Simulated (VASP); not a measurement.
# Ti3S2 (R32) in VASP: a series of runs, part 2 of 2

VASP 6.6.1. The steps go on from the part before.

## Step 6: Relaxation of cell and atoms, PBEsol, target pressure 5 GPa, at which the enthalpy is minimised

This run uses another cell than the first one, of 16.51 Å³/atom.

Input file INCAR:

```
ALGO = Normal
EDIFF = 1E-6
EDIFFG = -0.01
ENCUT = 600
GGA = PS
IBRION = 2
ISIF = 3
ISMEAR = -1
LASPH = T
LCHARG = F
LREAL = F
LWAVE = F
NELM = 60
NSW = 60
PREC = Accurate
PSTRESS = 50.0
SIGMA = 0.05
```

Input file KPOINTS:

```
k-points
0
Gamma
  6 6 6
```

Input file POSCAR:

```
Ti3S2
1.0
    2.7131139241      1.5664170544      3.2376184047
   -2.7131139241      1.5664170544      3.2376184047
    0.0000000000     -3.1328341088      3.2376184047
Ti S
3 2
Direct
    0.0000000000      0.3356550000      0.6643450000
    0.6643450000      0.0000000000      0.3356550000
    0.3356550000      0.6643450000      0.0000000000
    0.1678390000      0.1678390000      0.1678390000
    0.8321610000      0.8321610000      0.8321610000
```

Potentials or basis: VASP PAW PBE potentials, release 64 (Ti_sv, S).

On the command line:

```
$ cat potpaw_PBE.64/Ti_sv/POTCAR potpaw_PBE.64/S/POTCAR > POTCAR
$ mpirun -np 1 vasp_std > vasp.out
```

OUTCAR:

```text
EDIFF = 1E-6
   EDIFFG = -0.01
   ENCUT = 600
   GGA = PS
   IBRION = 2
   ISIF = 3
   ISMEAR = -1
   LASPH = T
   LREAL = F
   NELM = 60
   NSW = 60
   PREC = Accurate
   PSTRESS = 50.0

 ion  position               nearest neighbor table
   1  0.000  0.336  0.664-   4 2.42   5 2.42   4 2.44   5 2.44
   2  0.664  0.000  0.336-   5 2.42   4 2.42   5 2.44   4 2.44
   3  0.336  0.664  0.000-   4 2.42   5 2.42   4 2.44   5 2.44
   4  0.168  0.168  0.168-   3 2.42   1 2.42   2 2.42   1 2.44   2 2.44   3 2.44
   5  0.832  0.832  0.832-   3 2.42   2 2.42   1 2.42   2 2.44   1 2.44   3 2.44

  LATTYP: Found a trigonal (rhomboedric) cell.
 ALAT       =     4.5051994948
 COS(alpha) =     0.2746660548

  Lattice vectors:

 A1 = (   2.7131139241,   1.5664170544,   3.2376184047)
 A2 = (  -2.7131139241,   1.5664170544,   3.2376184047)
 A3 = (   0.0000000000,  -3.1328341088,   3.2376184047)

Analysis of symmetry for initial positions (statically):
=====================================================================
 Subroutine PRICEL returns:
 Original cell was already a primitive cell.

 Routine SETGRP: Setting up the symmetry group for a
 trigonal (rhombohedral) supercell.

 Subroutine GETGRP returns: Found  6 space group operations
 (whereof  6 operations were pure point group operations)
 out of a pool of 12 trial point group operations.

The static configuration has the point symmetry D_3 .

Analysis of symmetry for dynamics (positions and initial velocities):
=====================================================================
 Subroutine PRICEL returns:
 Original cell was already a primitive cell.

 Routine SETGRP: Setting up the symmetry group for a
 trigonal (rhombohedral) supercell.

 Subroutine GETGRP returns: Found  6 space group operations
 (whereof  6 operations were pure point group operations)
 out of a pool of 12 trial point group operations.

The dynamic configuration has the point symmetry D_3 .

 Subroutine INISYM returns: Found  6 space group operations
 (whereof  6 operations are pure point group operations),
 and found     1 'primitive' translations

----------------------------------------------------------------------------------------

                                     Primitive cell

  volume of cell :      82.5567

  direct lattice vectors                    reciprocal lattice vectors
     2.713113924  1.566417054  3.237618405     0.184290087  0.106399931  0.102956338
    -2.713113924  1.566417054  3.237618405    -0.184290087  0.106399931  0.102956338
     0.000000000 -3.132834109  3.237618405     0.000000000 -0.212799862  0.102956338

  length of vectors
     4.505199495  4.505199495  4.505199495     0.236397523  0.236397523  0.236397523

  position of ions in fractional coordinates (direct lattice)
     0.000000000  0.335655000  0.664345000
     0.664345000  0.000000000  0.335655000
     0.335655000  0.664345000  0.000000000
     0.167839000  0.167839000  0.167839000
     0.832161000  0.832161000  0.832161000

  ion indices of the primitive-cell ions
   primitive index   ion index
                 1           1
                 2           2
                 3           3
                 4           4
                 5           5

----------------------------------------------------------------------------------------

 KPOINTS: k-points

Automatic generation of k-mesh.
 Grid dimensions read from file:
[... 52 lines left out ...]
   ions per type =               3   2
   NGX,Y,Z   is equivalent  to a cutoff of  13.28, 13.28, 13.28 a.u.
   NGXF,Y,Z  is equivalent  to a cutoff of  26.57, 26.57, 26.57 a.u.
 SYSTEM =  unknown system
   PREC   = accura    normal or accurate (medium, high low for compatibility)
   ISTART =      0    job   : 0-new  1-cont  2-samecut
   ICHARG =      2    charge: 1-file 2-atom 10-const
   ISPIN  =      1    spin polarized calculation?
   LNONCOLLINEAR =      F non collinear calculations
   LSORBIT =      F    spin-orbit coupling
   LASPH  =      T    aspherical Exc in radial PAW
   ENCUT  =  600.0 eV  44.10 Ry    6.64 a.u.   9.00  9.00  9.00*2*pi/ulx,y,z
   NELM   =     60;   NELMIN=  2; NELMDL= -5     # of ELM steps
   EDIFF  = 0.1E-05   stopping-criterion for ELM
   LREAL  =      F    real-space projection
   EDIFFG = -.1E-01   stopping-criterion for IOM
   NSW    =     60    number of steps for IOM
   IBRION =      2    ionic relax: 0-MD 1-quasi-New 2-CG
   NFREE  =      1    steps in history (QN), initial steepest desc. (CG)
   ISIF   =      3    stress and relaxation
   ISYM   =      2    0-nonsym 1-usesym 2-fastsym
   POTIM  = 0.5000    time-step for ionic-motion
   TEBEG  =    0.0;   TEEND  =   0.0 temperature during run
   PSTRESS=   50.0 pullay stress
   NELECT =      48.0000    total number of electrons
   NUPDOWN=      -1.0000    fix difference up-down
   EMIN   =  10.00;   EMAX   =-10.00  energy-range for DOS
   EFERMI =   0.00;   METHOD = LEGACY
   ISMEAR =    -1;   SIGMA  =   0.05  broadening in eV -4-tet -1-fermi 0-gaus
   EFERMI_NEDOS =   21; number of points for ismear=-14 and -15
   IALGO  =     38    algorithm
   IMIX   =      4    mixing-type and parameters
     AMIX     =   0.40;   BMIX     =  1.00
     AMIX_MAG =   1.60;   BMIX_MAG =  1.00
  volume/ion in A,a.u.               =      16.51       111.42
  Fermi-wavevector in a.u.,A,eV,Ry     =   1.366379  2.582082 25.401957  1.866991
  Thomas-Fermi vector in A             =   2.492525
   LORBIT       =      0    0 simple, 1 ext, 2 COOP (PROOUT), +10 PAW based schemes
   GGA     = PS    functional components
   LHFCALC =     F    Hartree Fock is set to
   AEXX    =    0.0000 exact exchange contribution
   IVDW    =     0    specifies the selected vdW correction
   LEPSILON=     F    determine dielectric tensor
   LRPA    =     F    only Hartree local field effects (RPA)
 conjugate gradient relaxation of ions
 non-spin polarized calculation
  energy-cutoff  :      600.00
  volume of cell :       82.56
 maximum number of plane-waves:      2775
   NGX = 17   NGY = 17   NGZ = 17

--------------------------------------- Ionic step        1  -------------------------------------------

 number of electron      47.9999995 magnetization

 Free energy of the ion-electron system (eV)
  ---------------------------------------------------
  ext. energy  EPLUGINS =         0.00000000
  ---------------------------------------------------
  free energy    TOTEN  =       -39.04806211 eV

  energy without entropy =      -39.02863401  energy(sigma->0) =      -39.03834806

------------------------ aborting loop because EDIFF is reached ----------------------------------------

  FORCE on cell =-STRESS in cart. coord.  units (eV):
  Direction    XX          YY          ZZ          XY          YZ          ZX
  --------------------------------------------------------------------------------------
  -------------------------------------------------------------------------------------
  Total       -2.1038624     -2.1038624     -2.4312793      0.0000000     -0.0000000      0.0000000
  in kB      -40.8296424    -40.8296424    -47.1838190      0.0000000     -0.0000000      0.0000000
  external PRESSURE =     -92.9477013 kB  Pullay stress =      50.0000000 kB
[... 28 lines left out ...]
--------------------------------------- Ionic step        2  -------------------------------------------

 number of electron      48.0000000 magnetization

 E-fermi :  10.0416     XC(G=0): -12.0639

 val. band max:       10.0416042301   @ k =   0.3333   0.3333   0.3333
 cond. band min:      10.0613920229   @ k =   0.5000   0.5000   0.5000
 fundamental gap:      0.0197877928
 Fermi energy:        10.0416250548

 k-point     1 :       0.0000    0.0000    0.0000
  band No.  band energies     occupation
      1     -46.3714      2.00000
      2     -46.2772      2.00000
      3     -46.2772      2.00000
      4     -22.8887      2.00000
      5     -22.8887      2.00000
      6     -22.8713      2.00000
[... 812 lines left out ...]
  energy  without entropy=      -39.0300686136  energy(sigma->0) =      -39.03897687

  enthalpy is  TOTEN    =       -36.6332323423 eV   P V=        2.4146527746

[... ionic steps 4 to 7 ...]

--------------------------------------- Ionic step        8  -------------------------------------------

 number of electron      48.0000000 magnetization

------------------------ aborting loop because EDIFF is reached ----------------------------------------
[... 77 lines left out ...]
--------------------------------------- Ionic step       10  -------------------------------------------

 number of electron      47.9999999 magnetization

 Free energy of the ion-electron system (eV)
  ---------------------------------------------------
  ext. energy  EPLUGINS =         0.00000000
  ---------------------------------------------------
  free energy    TOTEN  =       -39.04074817 eV

  energy without entropy =      -39.02387670  energy(sigma->0) =      -39.03231243

 E-fermi :   9.2108     XC(G=0): -11.7189

 val. band max:        9.1964222112   @ k =   0.3333  -0.0000   0.0000
 cond. band min:       9.2264124999   @ k =   0.3333   0.3333   0.3333
 fundamental gap:      0.0299902887
 Fermi energy:         9.2108173906

 k-point     1 :       0.0000    0.0000    0.0000
  band No.  band energies     occupation
      1     -47.3857      2.00000
      2     -47.3156      2.00000
      3     -47.3156      2.00000
      4     -23.8673      2.00000
      5     -23.8673      2.00000
      6     -23.8283      2.00000
[... 771 lines left out ...]
  energy  without entropy=      -39.0238766959  energy(sigma->0) =      -39.03231243

  enthalpy is  TOTEN    =       -36.6393222752 eV   P V=        2.4014258902

 reached required accuracy - stopping structural energy minimisation
```

OSZICAR:

```text
N       E                     dE             d eps       ncg     rms          rms(c)
DAV:   1     0.641098121962E+03    0.64110E+03   -0.26328E+04  1792   0.219E+03
[... 93 lines left out ...]
DAV:   7    -0.390410736518E+02    0.62760E-07   -0.79176E-07   988   0.944E-03
   9 F= -.36639317E+02 E0= -.36630886E+02  d E =-.171430E-03
       N       E                     dE             d eps       ncg     rms          rms(c)
DAV:   1    -0.390407675086E+02    0.30621E-03   -0.22471E-03  1816   0.537E-01    0.451E-02
DAV:   2    -0.390407580457E+02    0.94629E-05   -0.24440E-04  1912   0.141E-01    0.229E-02
DAV:   3    -0.390407478596E+02    0.10186E-04   -0.28780E-05  2716   0.443E-02    0.587E-03
DAV:   4    -0.390407481654E+02   -0.30572E-06   -0.58854E-06  2084   0.183E-02
  10 F= -.36639322E+02 E0= -.36630887E+02  d E =-.176456E-03
```

CONTCAR:

```text
Ti3S2
   1.00000000000000
     2.6409898164865950    1.5247761814495919    3.1848258557874445
    -2.6409898164865950    1.5247761814495919    3.1848258557874445
     0.0000000000000000   -3.0495523628991839    3.1848258557874445
  Ti              S
     3     2
Direct
     0.0000000000000011    0.3388157750252783    0.6611842249747207
     0.6611842249747217    0.9999999999999989    0.3388157750252794
     0.3388157750252772    0.6611842249747230    0.0000000000000000
     0.1663336581346710    0.1663336581346710    0.1663336581346710
     0.8336663418653290    0.8336663418653290    0.8336663418653290

  0.00000000E+00  0.00000000E+00  0.00000000E+00
  0.00000000E+00  0.00000000E+00  0.00000000E+00
  0.00000000E+00  0.00000000E+00  0.00000000E+00
  0.00000000E+00  0.00000000E+00  0.00000000E+00
  0.00000000E+00  0.00000000E+00  0.00000000E+00
```

Wall time 6.5 min (1 thread of Intel Xeon Platinum 8488C (Sapphire Rapids), shared host); peak memory 0.25 GiB.

What came out:

```yaml
Free_energy: -39.0407 eV
Relaxed_volume: 15.39 Å³/atom
Relaxed_cell: a = 4.409 Å, b = 4.409 Å, c = 4.409 Å, α = 73.59°, β = 73.59°, γ = 73.59°
Space_group_after_relaxing_to_0.1_Å: R32 (No. 155)
Energy_change_on_relaxing_the_run_minimises_the_enthalpy: +1.5 meV/atom
Ionic_steps: 10
Pressure_after_relaxing: 5.1 GPa
Largest_force_after_relaxing: 0.009 eV/Å
Band_gap_on_the_k_mesh: zero (bands 24 and 25 overlap by 0.16 eV)
```

Forces on the atoms (eV/Å):
```
Ti  -0.005  0.008  0.000
Ti  -0.005 -0.008  0.000
Ti   0.009  0.000  0.000
S    0.000  0.000  0.000
S    0.000  0.000  0.000
```

Step by step:
```
step  energy change (eV)  largest force (eV/Å)  pressure (GPa)  volume (Å³)
   1              0.0000                0.0364           -4.29        82.56
   2              0.4167                0.4045           19.24        71.63
   3              0.0002                0.1368            4.84        77.37
   4              0.0033                0.1408            4.99        77.27
   5              0.0031                0.0798            4.99        77.18
   6              0.0054                0.1535            5.02        77.07
   7              0.0052                0.0576            4.96        77.03
   8              0.0057                0.0209            4.96        77.01
   9              0.0070                0.0090            5.08        76.96
  10              0.0073                0.0094            5.08        76.95
```

Final structure:
```
CELL_PARAMETERS angstrom
2.64099 1.52478 3.18483
-2.64099 1.52478 3.18483
0.00000 -3.04955 3.18483
ATOMIC_POSITIONS crystal
Ti 0.00000 0.33882 0.66118
Ti 0.66118 0.00000 0.33882
Ti 0.33882 0.66118 0.00000
S 0.16633 0.16633 0.16633
S 0.83367 0.83367 0.83367
```

Caveat: the cell is relaxed towards a set pressure, so the run minimises the enthalpy, not the energy; the PAW data sets were made with another functional, which shifts forces and pressure a little.

## Step 7: Summary

```tsv
task	cell	cutoff (eV)	gap on the mesh (eV)	pressure (GPa)	largest force (eV/Å)
single point	a = 4.434 Å, angles 73.9°, 5 atoms, atomic positions A	520	none	2.2	0.01
single point	a = 4.453 Å, angles 74.1°, 5 atoms, atomic positions B	520	none	0.2	0.01
relaxation of cell and atoms	relaxed from a = 4.505 Å, angles 74.1°, 5 atoms, atomic positions C	600	none	0.0	0.01
relaxation of cell and atoms	relaxed to 2 GPa from a = 4.505 Å, angles 74.1°, 5 atoms, atomic positions C	600	none	2.0	0.01
relaxation of cell and atoms	relaxed to 5 GPa from a = 4.505 Å, angles 74.1°, 5 atoms, atomic positions C	600	none	5.1	0.01
```

Alike in all rows: level PBEsol; potentials or basis VASP PAW PBE potentials, release 64 (Ti_sv, S); no spin polarisation; k mesh 6 × 6 × 6; smearing fermi-dirac 0.05 eV.

Caveats: the PAW data sets were made with another functional, which shifts forces and pressure a little; the cell is relaxed towards a set pressure, so the run minimises the enthalpy, not the energy (at least some runs).

Total energies depend on the potentials used, so only differences within one code and one set of settings carry meaning.

The gap in the log of VASP goes by the Fermi energy; the results here count the filled bands.